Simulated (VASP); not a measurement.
# CdSe (R3m) in VASP: single point with HSE06

Aim: the single point of CdSe with HSE06.

Program: VASP 6.6.1. These are calculated values, not measurements. Logs are shortened: lines on timing, memory, paths and dates and some standing lists are left out, and cuts for length are marked.

## 1. The cell of the first run

Symmetry: R3m, No. 160, trigonal system. The conventional cell has a = 4.360 Å, b = 4.360 Å, c = 10.574 Å, α = 90.00°, β = 90.00°, γ = 120.00°. Cd (site symmetry 3m) has 4 Se at 2.66 Å within 3.5 Å. Se (site symmetry 3m) has 4 Cd at 2.66 Å within 3.5 Å.

## 2. Single point, HSE06 (epitaxial 111 strain +0.5%)

POSCAR reads:

```
CdSe
1.0
   -0.0205015423      3.0626183276      3.0626183276
    3.0626183276     -0.0205015423      3.0626183276
    3.0626183276      3.0626183276     -0.0205015423
Cd Se
1 1
Direct
   -0.0007119369     -0.0007119369     -0.0007119369
    0.2507119369      0.2507119369      0.2507119369
```

INCAR.step1 reads:

```
SYSTEM = CdSe
PREC = Accurate ; ENCUT = 520
EDIFF = 1E-5 ; ISMEAR = 0
SIGMA = 0.01 ; LREAL = .False.
LASPH = .True. ; NELM = 80
ALGO = Normal ; ISIF = 2
LWAVE = .True. ; GGA = PE
NBANDS = 16 ; KPAR = 2
```

INCAR.step2 reads:

```
SYSTEM = CdSe
PREC = Accurate ; ENCUT = 520
EDIFF = 1E-7 ; ISMEAR = 0
SIGMA = 0.01 ; LREAL = .False.
LASPH = .True. ; NELM = 80
ALGO = Normal ; ISIF = 2
LWAVE = .False. ; LCHARG = .True.
GGA = PE ; LHFCALC = .True.
HFSCREEN = 0.2079 ; PRECFOCK = Normal
LVHAR = .True. ; ISTART = 1
NBANDS = 16 ; KPAR = 2
```

KPOINTS reads:

```
regular mesh
0
Gamma
  6 6 6
  0 0 0
```

Potentials or basis: VASP PAW PBE potentials, release 64 (Cd, Se).

The run is started by

```sh
> cat potpaw_PBE.64/Cd/POTCAR potpaw_PBE.64/Se/POTCAR > POTCAR
> cp INCAR.step1 INCAR
> mpirun -np 2 vasp_std > vasp.out
> cp INCAR.step2 INCAR
> mpirun -np 2 vasp_std > vasp.out
```

OUTCAR:

```text
SYSTEM = CdSe
   PREC = Accurate
   ENCUT = 520
   EDIFF = 1E-7
   ISMEAR = 0
   LREAL = .False.
   LASPH = .True.
   NELM = 80
   ISIF = 2
   GGA = PE
   LHFCALC = .True.
   HFSCREEN = 0.2079
   PRECFOCK = Normal
   ISTART = 1

 ion  position               nearest neighbor table
   1  0.999  0.999  0.999-   2 2.66   2 2.66   2 2.66   2 2.66
   2  0.251  0.251  0.251-   1 2.66   1 2.66   1 2.66   1 2.66

  LATTYP: Found a trigonal (rhomboedric) cell.
 ALAT       =     4.3312448966
 COS(alpha) =     0.4932948249

  Lattice vectors:

 A1 = (  -0.0205015423,   3.0626183276,   3.0626183276)
 A2 = (   3.0626183276,  -0.0205015423,   3.0626183276)
 A3 = (   3.0626183276,   3.0626183276,  -0.0205015423)

Analysis of symmetry for initial positions (statically):
=====================================================================
 Subroutine PRICEL returns:
 Original cell was already a primitive cell.

 Routine SETGRP: Setting up the symmetry group for a
 trigonal (rhombohedral) supercell.

 Subroutine GETGRP returns: Found  6 space group operations
 (whereof  6 operations were pure point group operations)
 out of a pool of 12 trial point group operations.

The static configuration has the point symmetry C_3v.

Analysis of symmetry for dynamics (positions and initial velocities):
=====================================================================
 Subroutine PRICEL returns:
 Original cell was already a primitive cell.

 Routine SETGRP: Setting up the symmetry group for a
 trigonal (rhombohedral) supercell.

 Subroutine GETGRP returns: Found  6 space group operations
 (whereof  6 operations were pure point group operations)
 out of a pool of 12 trial point group operations.

The dynamic configuration has the point symmetry C_3v.

 Subroutine INISYM returns: Found  6 space group operations
 (whereof  6 operations are pure point group operations),
 and found     1 'primitive' translations

----------------------------------------------------------------------------------------

                                     Primitive cell

  volume of cell :      58.0293

  direct lattice vectors                    reciprocal lattice vectors
    -0.020501542  3.062618328  3.062618328    -0.161628762  0.162718017  0.162718017
     3.062618328 -0.020501542  3.062618328     0.162718017 -0.161628762  0.162718017
     3.062618328  3.062618328 -0.020501542     0.162718017  0.162718017 -0.161628762

  length of vectors
     4.331244897  4.331244897  4.331244897     0.281208398  0.281208398  0.281208398

  position of ions in fractional coordinates (direct lattice)
     0.999288063  0.999288063  0.999288063
     0.250711937  0.250711937  0.250711937

  ion indices of the primitive-cell ions
   primitive index   ion index
                 1           1
                 2           2

----------------------------------------------------------------------------------------

 KPOINTS: regular mesh

Automatic generation of k-mesh.
 Grid dimensions read from file:
 generate k-points for:    6    6    6

 Generating k-lattice:

  Cartesian coordinates                     Fractional coordinates (reciprocal lattice)
    -0.026938127  0.027119669  0.027119669     0.166666667 -0.000000000 -0.000000000
     0.027119669 -0.026938127  0.027119669    -0.000000000  0.166666667 -0.000000000
     0.027119669  0.027119669 -0.026938127    -0.000000000 -0.000000000  0.166666667

  Length of vectors
     0.046868066  0.046868066  0.046868066

  Shift w.r.t. Gamma in fractional coordinates (k-lattice)
     0.000000000  0.000000000  0.000000000

 Subroutine IBZKPT returns following result:
 ===========================================

 Found     32 irreducible k-points:

 Following reciprocal coordinates:
            Coordinates               Weight
  0.000000  0.000000  0.000000      1.000000
  0.166667  0.000000 -0.000000      6.000000
  0.333333  0.000000  0.000000      6.000000
  0.500000  0.000000  0.000000      3.000000
  0.166667  0.166667 -0.000000      6.000000
  0.333333  0.166667 -0.000000     12.000000
[... 16 lines left out ...]
  0.500000  0.500000  0.166667      6.000000
 -0.333333  0.500000  0.166667     12.000000
 [... further k-points ...]
   k-points           NKPTS =     32   k-points in BZ     NKDIM =    216   number of bands    NBANDS=     16
   number of dos      NEDOS =    301   number of ions     NIONS =      2
   total plane-waves  NPLWV =  32768
   dimension x,y,z NGX =    32 NGY =   32 NGZ =   32
   dimension x,y,z NGXF=    64 NGYF=   64 NGZF=   64
   ions per type =               1   1
   NGX,Y,Z   is equivalent  to a cutoff of  12.28, 12.28, 12.28 a.u.
   NGXF,Y,Z  is equivalent  to a cutoff of  24.57, 24.57, 24.57 a.u.
 SYSTEM =  CdSe
   PREC   = accura    normal or accurate (medium, high low for compatibility)
   ISTART =      1    job   : 0-new  1-cont  2-samecut
   ICHARG =      0    charge: 1-file 2-atom 10-const
   ISPIN  =      1    spin polarized calculation?
   LNONCOLLINEAR =      F non collinear calculations
   LSORBIT =      F    spin-orbit coupling
   LASPH  =      T    aspherical Exc in radial PAW
   ENCUT  =  520.0 eV  38.22 Ry    6.18 a.u.   8.05  8.05  8.05*2*pi/ulx,y,z
   NELM   =     80;   NELMIN=  2; NELMDL=  0     # of ELM steps
   EDIFF  = 0.1E-06   stopping-criterion for ELM
   LREAL  =      F    real-space projection
   EDIFFG = 0.1E-05   stopping-criterion for IOM
   NSW    =      0    number of steps for IOM
   IBRION =     -1    ionic relax: 0-MD 1-quasi-New 2-CG
   NFREE  =      0    steps in history (QN), initial steepest desc. (CG)
   ISIF   =      2    stress and relaxation
   ISYM   =      3    0-nonsym 1-usesym 2-fastsym
   POTIM  = 0.5000    time-step for ionic-motion
   TEBEG  =    0.0;   TEEND  =   0.0 temperature during run
   PSTRESS=    0.0 pullay stress
   NELECT =      18.0000    total number of electrons
   NUPDOWN=      -1.0000    fix difference up-down
   EMIN   =  10.00;   EMAX   =-10.00  energy-range for DOS
   EFERMI =   0.00;   METHOD = LEGACY
   ISMEAR =     0;   SIGMA  =   0.01  broadening in eV -4-tet -1-fermi 0-gaus
   EFERMI_NEDOS =   21; number of points for ismear=-14 and -15
   IALGO  =     38    algorithm
   IMIX   =      1    mixing-type and parameters
     AMIX     =   0.40;   BMIX     =  1.00
     AMIX_MAG =   1.60;   BMIX_MAG =  1.00
  volume/ion in A,a.u.               =      29.01       195.80
  Fermi-wavevector in a.u.,A,eV,Ry     =   1.108196  2.094186 16.709283  1.228098
  Thomas-Fermi vector in A             =   2.244720
   LORBIT       =      0    0 simple, 1 ext, 2 COOP (PROOUT), +10 PAW based schemes
   GGA     = PE    functional components
   LHFCALC =     T    Hartree Fock is set to
   PRECFOCK=normal    Normal, Fast or Accurate (Low or Medium for compatibility)
   ENCUT4O =  -1.0   cutoff for four orbital integrals eV
   NKREDX  =     1    reduce k-point grid by
   NKREDY  =     1    reduce k-point grid by
   NKREDZ  =     1    reduce k-point grid by
   AEXX    =    0.2500 exact exchange contribution
   HFSCREEN=    0.2079 screening length (either q_TF or 0.3 A-1)
   HFSCREENC=   0.2079 screening length for correlation (either q_TF or 0.3 A-1)
   ENCUTFOCK=  -1.0 apply spherical cutoff to Coloumb kernel
   IVDW    =     0    specifies the selected vdW correction
   LEPSILON=     F    determine dielectric tensor
   LRPA    =     F    only Hartree local field effects (RPA)
 non-spin polarized calculation
 Gauss-broadening in eV      SIGMA  =   0.01
  energy-cutoff  :      520.00
  volume of cell :       58.03
 maximum number of plane-waves:      1584
  NGX = 28; NGY = 28; NGZ = 28

 number of electron      18.0000008 magnetization

 Free energy of the ion-electron system (eV)
  ---------------------------------------------------
  ext. energy  EPLUGINS =         0.00000000
  ---------------------------------------------------
  free energy    TOTEN  =        -6.84673632 eV

  energy without entropy =       -6.84673632  energy(sigma->0) =       -6.84673632

 E-fermi :   0.2331     XC(G=0):  -7.2798

 val. band max:        0.1361323154   @ k =   0.0000   0.0000   0.0000
 cond. band min:       1.5797982095   @ k =   0.0000   0.0000   0.0000
 fundamental gap:      1.4436658940
 Fermi energy:         0.2330712704

 k-point     1 :       0.0000    0.0000    0.0000
  band No.  band energies     occupation
      1     -13.4144      2.00000
      2      -8.9378      2.00000
      3      -8.9378      2.00000
      4      -8.9348      2.00000
      5      -8.5936      2.00000
      6      -8.5936      2.00000
[... 8 lines left out ...]
     15      12.2754      0.00000
     16      12.2754      0.00000

 k-point     2 :       0.1667    0.0000   -0.0000
  band No.  band energies     occupation
      1     -13.3210      2.00000
      2      -8.9117      2.00000
      3      -8.9097      2.00000
      4      -8.8416      2.00000
      5      -8.5947      2.00000
      6      -8.5940      2.00000
[... 8 lines left out ...]
     15      11.2969      0.00000
     16      11.6802      0.00000

 k-point     3 :       0.3333    0.0000    0.0000
  band No.  band energies     occupation
      1     -13.1335      2.00000
      2      -8.8672      2.00000
      3      -8.8667      2.00000
      4      -8.5871      2.00000
      5      -8.5848      2.00000
      6      -8.5393      2.00000
[... 8 lines left out ...]
     15      11.6652      0.00000
     16      11.8021      0.00000

 k-point     4 :       0.5000    0.0000    0.0000
  band No.  band energies     occupation
      1     -13.0401      2.00000
      2      -8.8507      2.00000
      3      -8.8504      2.00000
      4      -8.5768      2.00000
      5      -8.5735      2.00000
      6      -8.2878      2.00000
[... 8 lines left out ...]
     15      13.3015      0.00000
     16      13.4709      0.00000

 k-point     5 :       0.1667    0.1667   -0.0000
  band No.  band energies     occupation
      1     -13.2896      2.00000
      2      -8.8846      2.00000
      3      -8.8838      2.00000
      4      -8.8471      2.00000
      5      -8.6075      2.00000
      6      -8.5811      2.00000
[... 8 lines left out ...]
     15      12.5288      0.00000
     16      12.9452      0.00000

 k-point     6 :       0.3333    0.1667   -0.0000
  band No.  band energies     occupation
      1     -13.1341      2.00000
      2      -8.8510      2.00000
      3      -8.8336      2.00000
      4      -8.6755      2.00000
      5      -8.5704      2.00000
      6      -8.5501      2.00000
[... 8 lines left out ...]
     15      12.7306      0.00000
     16      12.9652      0.00000
[... 267 lines left out ...]
 k-point    21 :      -0.3333    0.3333    0.1667
  band No.  band energies     occupation
      1     -12.9522      2.00000
      2      -8.7966      2.00000
      3      -8.7717      2.00000
      4      -8.6229      2.00000
      5      -8.5841      2.00000
      6      -8.1486      2.00000
[... 8 lines left out ...]
     15      13.0475      0.00000
     16      14.2113      0.00000

 k-point    22 :      -0.1667    0.3333    0.1667
  band No.  band energies     occupation
      1     -13.0131      2.00000
      2      -8.8048      2.00000
      3      -8.7938      2.00000
      4      -8.6490      2.00000
      5      -8.5714      2.00000
      6      -8.3277      2.00000
[... 8 lines left out ...]
     15      13.3173      0.00000
     16      14.3300      0.00000

 k-point    23 :       0.5000    0.5000    0.1667
  band No.  band energies     occupation
      1     -12.9503      2.00000
      2      -8.7742      2.00000
      3      -8.7383      2.00000
      4      -8.6811      2.00000
      5      -8.5557      2.00000
      6      -8.2185      2.00000
[... 8 lines left out ...]
     15      13.8510      0.00000
     16      14.5265      0.00000

 k-point    24 :      -0.3333    0.5000    0.1667
  band No.  band energies     occupation
      1     -12.9225      2.00000
      2      -8.7578      2.00000
      3      -8.7530      2.00000
      4      -8.6522      2.00000
      5      -8.5694      2.00000
      6      -8.1188      2.00000
[... 8 lines left out ...]
     15      14.0163      0.00000
     16      14.2036      0.00000

 [... further k-points ...]

------------------------ aborting loop because EDIFF is reached ----------------------------------------

  FORCE on cell =-STRESS in cart. coord.  units (eV):
  Direction    XX          YY          ZZ          XY          YZ          ZX
  --------------------------------------------------------------------------------------
  -------------------------------------------------------------------------------------
  Total        0.0475020      0.0475020      0.0475020      0.0551505      0.0551505      0.0551505
  in kB        1.3115196      1.3115196      1.3115196      1.5226918      1.5226918      1.5226918
  external PRESSURE =       1.3115196 kB  Pullay stress =       0.0000000 kB

 VOLUME and BASIS-vectors are now :
 -----------------------------------------------------------------------------
  energy-cutoff  :      520.00
  volume of cell :       58.03
      direct lattice vectors                 reciprocal lattice vectors
    -0.020501542  3.062618328  3.062618328    -0.161628762  0.162718017  0.162718017
     3.062618328 -0.020501542  3.062618328     0.162718017 -0.161628762  0.162718017
     3.062618328  3.062618328 -0.020501542     0.162718017  0.162718017 -0.161628762

 POSITION                                       TOTAL-FORCE (eV/Angst)
 -----------------------------------------------------------------------------------
      6.10039      6.10039      6.10039         0.001616      0.001616      0.001616
      1.53053      1.53053      1.53053        -0.001616     -0.001616     -0.001616
 -----------------------------------------------------------------------------------
    total drift:                               -0.000031     -0.000032     -0.000038

  FREE ENERGIE OF THE ION-ELECTRON SYSTEM (eV)
  ---------------------------------------------------
  free  energy   TOTEN  =        -6.8467363209 eV

  energy  without entropy=       -6.8467363209  energy(sigma->0) =       -6.84673632
```

Wall time 53 min (2 MPI ranks of Intel Xeon 6975P-C (Granite Rapids), shared host); peak memory 0.32 GiB.

Results:

```yaml
Free_energy: -6.8467 eV
Pressure: 0.1 GPa
Band_gap_on_the_k_mesh: 1.44 eV
```

Forces on the atoms (eV/Å):
```
Cd   0.002  0.002  0.002
Se  -0.002 -0.002 -0.002
```

Stress tensor (GPa, compression positive):
```
0.13 0.15 0.15
0.15 0.13 0.15
0.15 0.15 0.13
```

Levels at points of the mesh, in eV from the valence-band top:
```csv
k point,band 5,band 6,band 7,band 8,band 9,band 10,band 11,band 12,band 13,band 14
"(0.00, 0.00, 0.00)",-8.73,-8.73,-0.04,-0.04,0.00,1.44,6.91,6.91,7.02,10.84
"(0.50, 0.00, 0.00)",-8.71,-8.42,-4.52,-0.79,-0.75,3.33,7.44,7.45,8.37,11.07
"(0.50, 0.50, 0.00)",-8.68,-8.34,-4.22,-1.93,-1.87,3.97,4.69,10.13,11.36,11.37
"(0.50, 0.50, 0.50)",-8.71,-8.41,-4.49,-0.81,-0.81,3.24,7.37,7.37,8.40,11.06
```

Caveat: the cell differs from its parent crystal (epitaxial 111 strain +0.5%); the structure was generated, so it needn't be the stable form of CdSe; the PAW data sets were made with another functional, which shifts forces and pressure a little.
